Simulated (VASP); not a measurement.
A run of VASP 6.6.1 is set up as follows.

The input INCAR:

```
SYSTEM = GaP
  PREC = Accurate
  ENCUT = 500
  EDIFF = 1E-6
  ISMEAR = 0
  SIGMA = 0.1
  LREAL = .FALSE.
  LASPH = .TRUE.
  NELM = 120
  ALGO = Normal
  ISIF = 2
  LWAVE = .FALSE.
  LCHARG = .FALSE.
  GGA = PE
  NBANDS = 16
  GGA_COMPAT = .FALSE.
```

Contents of KPOINTS:

```
regular mesh
0
G
  6 6 6
  0 0 0
```

File POSCAR:

```
GaP
1.0
    0.0000000000      2.7258124900      2.7258124900
    2.7258124900      0.0000000000      2.7258124900
    2.7258124900      2.7258124900      0.0000000000
Ga P
1 1
Direct
    0.0000000000      0.0000000000      0.0000000000
    0.2500000000      0.2500000000      0.2500000000
```

Potentials or basis: VASP PAW PBE potentials, release 64 (Ga_d, P).

Run with:

```console
$ cat potpaw_PBE.64/Ga_d/POTCAR potpaw_PBE.64/P/POTCAR > POTCAR
$ mpirun -np 1 vasp_std > vasp.out
```

Q: Predict the band gap on the k mesh.

A: 1.65 eV (least direct gap 1.82 eV).

Q: Estimate the pressure.

A: 2.4 GPa.

A k mesh can miss the band edges.

The PBE single point behind this (2 atoms in its input) took 11 s of wall time on one MPI rank of Intel Xeon 8481C. The host was shared, so the time is rough.
